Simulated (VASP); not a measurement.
# Cu (I4/mmm) in VASP: single point with PBE

Aim: the single point of Cu with PBE.

Everything below comes from runs of VASP 6.6.1. Logs are shortened: lines on timing, memory, paths and dates and some standing lists are left out, and cuts for length are marked.

### Step 1. The cell of the first run

It takes space group I4/mmm (No. 139, tetragonal). The conventional cell has a = 2.413 Å, b = 2.413 Å, c = 3.915 Å, α = 90.00°, β = 90.00°, γ = 90.00°. Within 3.2 Å of Cu (site symmetry 4/mmm) lie 12 Cu at 2.41 to 2.60 Å.

### Step 2. Single point, PBE (biaxial strain in the a-b plane: -6.0 %, then relaxed in part)

The input, INCAR:

```
SYSTEM = Cu
PREC     = Accurate       ! precision mode
ENCUT    = 520            ! plane-wave cutoff, eV
EDIFF    = 1E-6           ! SCF threshold, eV
ISMEAR   = 0              ! smearing method
SIGMA    = 0.1            ! smearing width, eV
LREAL    = .FALSE.        ! projectors in reciprocal space
LASPH    = .TRUE.         ! aspherical terms in the spheres
NELM     = 60             ! most SCF steps
ALGO     = Fast           ! electronic algorithm
ISIF     = 2              ! what is computed and relaxed
LWAVE    = .FALSE.        ! write WAVECAR
LCHARG   = .TRUE.         ! write CHGCAR
GGA      = PE             ! functional
LELF     = .TRUE.         ! ELF
LVHAR    = .TRUE.       
NBANDS   = 18             ! bands
```

The input, KPOINTS:

```
regular mesh
0
G
  20 20 14
  0 0 0
```

The input, POSCAR:

```
Cu
1.0
    1.7060073208      1.7060073208      0.0000000000
   -1.7060073208      1.7060073208      0.0000000000
    0.0000000000      0.0000000000      3.9147327201
Cu
2
Direct
    0.0000000000      0.0000000000      0.0000000000
    0.5000000000      0.5000000000      0.5000000000
```

Potentials or basis: VASP PAW PBE potentials, release 64 (Cu).

The run is started by

```console
$ cat potpaw_PBE.64/Cu/POTCAR > POTCAR
$ mpirun -np 1 vasp_std > vasp.out
```

OUTCAR:

```text
SYSTEM = Cu
   PREC = Accurate
   ENCUT = 520
   EDIFF = 1E-6
   ISMEAR = 0
   LREAL = .FALSE.
   LASPH = .TRUE.
   NELM = 60
   ISIF = 2
   GGA = PE

 ion  position               nearest neighbor table
   1  0.000  0.000  0.000-   2 2.60   2 2.60   2 2.60   2 2.60   2 2.60   2 2.60   2 2.60   2 2.60

   2  0.500  0.500  0.500-   1 2.60   1 2.60   1 2.60   1 2.60   1 2.60   1 2.60   1 2.60   1 2.60

  LATTYP: Found a simple tetragonal cell.
 ALAT       =     2.4126586906
 C/A-ratio  =     1.6225804070

  Lattice vectors:

 A1 = (   1.7060073208,   1.7060073208,   0.0000000000)
 A2 = (  -1.7060073208,   1.7060073208,   0.0000000000)
 A3 = (   0.0000000000,   0.0000000000,   3.9147327201)

Analysis of symmetry for initial positions (statically):
=====================================================================
 Subroutine PRICEL returns following result:

  LATTYP: Found a body centered tetragonal cell.
 ALAT       =     2.4126586906
 C/A-ratio  =     1.6225804070

  Lattice vectors:

 A1 = (   1.7060073208,   0.0000000000,  -1.9573663601)
 A2 = (  -1.7060073208,   0.0000000000,  -1.9573663600)
 A3 = (   0.0000000000,   1.7060073208,   1.9573663600)

   2 primitive cells build up your supercell.

 Routine SETGRP: Setting up the symmetry group for a
 simple tetragonal supercell.

 Subroutine GETGRP returns: Found 16 space group operations
 (whereof 16 operations were pure point group operations)
 out of a pool of 16 trial point group operations.

The static configuration has the point symmetry D_4h.

Analysis of symmetry for dynamics (positions and initial velocities):
=====================================================================
 Subroutine PRICEL returns following result:

  LATTYP: Found a body centered tetragonal cell.
 ALAT       =     2.4126586906
 C/A-ratio  =     1.6225804070

  Lattice vectors:

 A1 = (   1.7060073208,   0.0000000000,  -1.9573663601)
 A2 = (  -1.7060073208,   0.0000000000,  -1.9573663600)
 A3 = (   0.0000000000,   1.7060073208,   1.9573663600)

   2 primitive cells build up your supercell.

 Routine SETGRP: Setting up the symmetry group for a
 simple tetragonal supercell.

 Subroutine GETGRP returns: Found 16 space group operations
 (whereof 16 operations were pure point group operations)
 out of a pool of 16 trial point group operations.

The dynamic configuration has the point symmetry D_4h.

 Subroutine INISYM returns: Found 16 space group operations
 (whereof 16 operations are pure point group operations),
 and found     2 'primitive' translations

----------------------------------------------------------------------------------------

                                     Primitive cell

  volume of cell :      11.3937

  direct lattice vectors                    reciprocal lattice vectors
     1.706007321  0.000000000 -1.957366360     0.293081978  0.293081978 -0.255445281
    -1.706007321  0.000000000 -1.957366360    -0.293081978  0.293081978 -0.255445281
     0.000000000  1.706007321  1.957366360     0.000000000  0.586163956  0.000000000

  length of vectors
     2.596486866  2.596486866  2.596486866     0.486874094  0.486874094  0.586163956

  position of ions in fractional coordinates (direct lattice)
     0.000000000  0.000000000  0.000000000

  ion indices of the primitive-cell ions
   primitive index   ion index
                 1           1

----------------------------------------------------------------------------------------

 KPOINTS: regular mesh

Automatic generation of k-mesh.
 Grid dimensions read from file:
 generate k-points for:   20   20   14

 Generating k-lattice:

  Cartesian coordinates                     Fractional coordinates (reciprocal lattice)
     0.014654099  0.014654099  0.000000000     0.050000000  0.000000000  0.000000000
    -0.014654099  0.014654099  0.000000000     0.000000000  0.050000000  0.000000000
     0.000000000  0.000000000  0.018246092     0.000000000  0.000000000  0.071428571

  Length of vectors
     0.020724025  0.020724025  0.018246092

  Shift w.r.t. Gamma in fractional coordinates (k-lattice)
     0.000000000  0.000000000  0.000000000

 Subroutine IBZKPT returns following result:
 ===========================================

 Found    528 irreducible k-points:

 Following reciprocal coordinates:
            Coordinates               Weight
  0.000000  0.000000  0.000000      1.000000
  0.050000  0.000000  0.000000      4.000000
  0.100000  0.000000  0.000000      4.000000
  0.150000  0.000000  0.000000      4.000000
  0.200000  0.000000  0.000000      4.000000
  0.250000  0.000000  0.000000      4.000000
[... 16 lines left out ...]
  0.150000  0.100000  0.000000      8.000000
  0.200000  0.100000  0.000000      8.000000
 [... further k-points ...]
   k-points           NKPTS =    528   k-points in BZ     NKDIM =    528   number of bands    NBANDS=     18
   number of dos      NEDOS =    301   number of ions     NIONS =      2
   total plane-waves  NPLWV =   9720
   dimension x,y,z NGX =    18 NGY =   18 NGZ =   30
   dimension x,y,z NGXF=    36 NGYF=   36 NGZF=   60
   ions per type =               2
   NGX,Y,Z   is equivalent  to a cutoff of  12.40, 12.40, 12.74 a.u.
   NGXF,Y,Z  is equivalent  to a cutoff of  24.81, 24.81, 25.48 a.u.
 SYSTEM =  Cu
   PREC   = accura    normal or accurate (medium, high low for compatibility)
   ISTART =      0    job   : 0-new  1-cont  2-samecut
   ICHARG =      2    charge: 1-file 2-atom 10-const
   ISPIN  =      1    spin polarized calculation?
   LNONCOLLINEAR =      F non collinear calculations
   LSORBIT =      F    spin-orbit coupling
   LASPH  =      T    aspherical Exc in radial PAW
   ENCUT  =  520.0 eV  38.22 Ry    6.18 a.u.   4.49  4.49  7.28*2*pi/ulx,y,z
   NELM   =     60;   NELMIN=  2; NELMDL= -5     # of ELM steps
   EDIFF  = 0.1E-05   stopping-criterion for ELM
   LREAL  =      F    real-space projection
   EDIFFG = 0.1E-04   stopping-criterion for IOM
   NSW    =      0    number of steps for IOM
   IBRION =     -1    ionic relax: 0-MD 1-quasi-New 2-CG
   NFREE  =      0    steps in history (QN), initial steepest desc. (CG)
   ISIF   =      2    stress and relaxation
   ISYM   =      2    0-nonsym 1-usesym 2-fastsym
   POTIM  = 0.5000    time-step for ionic-motion
   TEBEG  =    0.0;   TEEND  =   0.0 temperature during run
   PSTRESS=    0.0 pullay stress
   NELECT =      22.0000    total number of electrons
   NUPDOWN=      -1.0000    fix difference up-down
   EMIN   =  10.00;   EMAX   =-10.00  energy-range for DOS
   EFERMI =   0.00;   METHOD = LEGACY
   ISMEAR =     0;   SIGMA  =   0.10  broadening in eV -4-tet -1-fermi 0-gaus
   EFERMI_NEDOS =   21; number of points for ismear=-14 and -15
   IALGO  =     68    algorithm
   IMIX   =      4    mixing-type and parameters
     AMIX     =   0.40;   BMIX     =  1.00
     AMIX_MAG =   1.60;   BMIX_MAG =  1.00
  volume/ion in A,a.u.               =      11.39        76.89
  Fermi-wavevector in a.u.,A,eV,Ry     =   1.618022  3.057618 35.619988  2.617995
  Thomas-Fermi vector in A             =   2.712352
   LORBIT       =      0    0 simple, 1 ext, 2 COOP (PROOUT), +10 PAW based schemes
   GGA     = PE    functional components
   LHFCALC =     F    Hartree Fock is set to
   AEXX    =    0.0000 exact exchange contribution
   IVDW    =     0    specifies the selected vdW correction
   LEPSILON=     F    determine dielectric tensor
   LRPA    =     F    only Hartree local field effects (RPA)
 non-spin polarized calculation
 RMM-DIIS sequential band-by-band and
 Gauss-broadening in eV      SIGMA  =   0.10
  energy-cutoff  :      520.00
  volume of cell :       22.79
 maximum number of plane-waves:       635
 NGX is ok and might be reduce to    18

 number of electron      22.0000027 magnetization

 Free energy of the ion-electron system (eV)
  ---------------------------------------------------
  ext. energy  EPLUGINS =         0.00000000
  ---------------------------------------------------
  free energy    TOTEN  =        -7.34925430 eV

  energy without entropy =       -7.34579025  energy(sigma->0) =       -7.34752228

 E-fermi :   8.0482     XC(G=0): -12.9338

 val. band max:        8.0441088217   @ k =   0.3500   0.1500   0.4286
 cond. band min:       8.0492539260   @ k =   0.3500   0.3500   0.2857
 fundamental gap:      0.0051451043
 Fermi energy:         8.0482340717

 k-point     1 :       0.0000    0.0000    0.0000
  band No.  band energies     occupation
      1      -1.5840      2.00000
      2       2.7918      2.00000
      3       3.4269      2.00000
      4       4.4107      2.00000
      5       5.1822      2.00000
      6       5.1822      2.00000
[... 10 lines left out ...]
     17      31.0231      0.00000
     18      31.2842      0.00000

 k-point     2 :       0.0500    0.0000    0.0000
  band No.  band energies     occupation
      1      -1.5154      2.00000
      2       2.8296      2.00000
      3       3.4477      2.00000
      4       4.4315      2.00000
      5       5.1579      2.00000
      6       5.1923      2.00000
[... 10 lines left out ...]
     17      30.9203      0.00000
     18      31.5475      0.00000

 k-point     3 :       0.1000    0.0000    0.0000
  band No.  band energies     occupation
      1      -1.3111      2.00000
      2       2.9377      2.00000
      3       3.5100      2.00000
      4       4.4898      2.00000
      5       5.0873      2.00000
      6       5.2223      2.00000
[... 10 lines left out ...]
     17      29.6929      0.00000
     18      31.1756      0.00000

 k-point     4 :       0.1500    0.0000    0.0000
  band No.  band energies     occupation
      1      -0.9752      2.00000
      2       3.1002      2.00000
      3       3.6138      2.00000
      4       4.5723      2.00000
      5       4.9775      2.00000
      6       5.2710      2.00000
[... 375 lines left out ...]
      4       4.5784      2.00000
      5       5.0110      2.00000
      6       5.2460      2.00000
[... 10 lines left out ...]
     17      30.5577      0.00000
     18      30.8756      0.00000

 k-point    23 :       0.1500    0.1000    0.0000
  band No.  band energies     occupation
      1      -0.7091      2.00000
      2       3.2329      2.00000
      3       3.6985      2.00000
      4       4.6725      2.00000
      5       4.9084      2.00000
      6       5.1591      2.00000
[... 10 lines left out ...]
     17      29.2432      0.00000
     18      30.4334      0.00000

 k-point    24 :       0.2000    0.1000    0.0000
  band No.  band energies     occupation
      1      -0.2560      2.00000
      2       3.4149      2.00000
      3       3.8396      2.00000
      4       4.7677      2.00000
      5       4.7738      2.00000
      6       4.8598      2.00000
[... 10 lines left out ...]
     17      27.3237      0.00000
     18      30.8269      0.00000

 [... further k-points ...]
[... 5 lines left out ...]
  --------------------------------------------------------------------------------------
  -------------------------------------------------------------------------------------
  Total        2.1046840      2.1046840      0.2583727      0.0000000      0.0000000      0.0000000
  in kB      147.9801939    147.9801939     18.1661681      0.0000000      0.0000000      0.0000000
  external PRESSURE =     104.7088520 kB  Pullay stress =       0.0000000 kB

 VOLUME and BASIS-vectors are now :
 -----------------------------------------------------------------------------
  energy-cutoff  :      520.00
  volume of cell :       22.79
      direct lattice vectors                 reciprocal lattice vectors
     1.706007321  1.706007321  0.000000000     0.293081978  0.293081978  0.000000000
    -1.706007321  1.706007321  0.000000000    -0.293081978  0.293081978  0.000000000
     0.000000000  0.000000000  3.914732720     0.000000000  0.000000000  0.255445281

 POSITION                                       TOTAL-FORCE (eV/Angst)
 -----------------------------------------------------------------------------------
      0.00000      0.00000      0.00000        -0.000000      0.000000     -0.000000
      0.00000      1.70601      1.95737         0.000000     -0.000000      0.000000
 -----------------------------------------------------------------------------------
    total drift:                                0.000000     -0.000000     -0.000000

  FREE ENERGIE OF THE ION-ELECTRON SYSTEM (eV)
  ---------------------------------------------------
  free  energy   TOTEN  =        -7.3492543040 eV

  energy  without entropy=       -7.3457902524  energy(sigma->0) =       -7.34752228
```

It took 4.3 min on 1 thread of AMD EPYC 7R43 (Zen 3), shared host; peak memory 0.23 GiB.

What came out:

- Free energy: -7.3493 eV
- Pressure: 10.5 GPa
- Band gap on the k mesh: zero (bands 11 and 12 overlap by 8.36 eV)

Caveat: the cell differs from its parent crystal (biaxial strain in the a-b plane: -6.0 %, then relaxed in part); the stress differs along the axes, from 2 to 15 GPa.
